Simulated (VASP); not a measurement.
Write the native input for VASP 6.6.1 that does the following.

| Item | Value |
| --- | --- |
| Task | single point |
| Functional | PBE |
| Potentials or basis | VASP PAW PBE potentials, release 64 (Li_sv, H) |
| Cutoff | 750 eV |
| k mesh | 10 × 10 × 10 |
| Occupations | gaussian, width 0.01 eV |
| Spin | no spin polarisation |
| Dipole correction | no |
| Further INCAR settings | ALGO = Normal; EDIFF = 1e-06; NBANDS = 9 |

The structure of LiH lies in POSCAR:

```
LiH
1.0
    0.0000000000      2.0367500000      2.0367500000
    2.0367500000      0.0000000000      2.0367500000
    2.0367500000      2.0367500000      0.0000000000
Li H
1 1
Direct
    0.0000000000      0.0000000000      0.0000000000
    0.5000000000      0.5000000000      0.5000000000
```

The input as run:

INCAR

```
SYSTEM = LiH
ALGO = Normal
EDIFF = 1E-6
ENCUT = 750
GGA = PE
GGA_COMPAT = .False.
ISIF = 2
ISMEAR = 0
LASPH = .True.
LCHARG = .False.
LREAL = .False.
LWAVE = .False.
NBANDS = 9
NELM = 120
PREC = Accurate
SIGMA = 0.01
```

KPOINTS

```
k-points
0
Gamma
  10 10 10
  0 0 0
```

Potentials or basis: VASP PAW PBE potentials, release 64 (Li_sv, H).

Run with:

```bash
$ cat potpaw_PBE.64/Li_sv/POTCAR potpaw_PBE.64/H/POTCAR > POTCAR
$ mpirun -np 1 vasp_std > vasp.out
```

Results of the run:

The pressure is -1.8 GPa and the band gap on the k mesh is 3.01 eV.

Run time: 12 s on 1 thread of Intel(R) Xeon(R) Processor (Emerald Rapids) (shared host), peak memory 0.15 GiB.
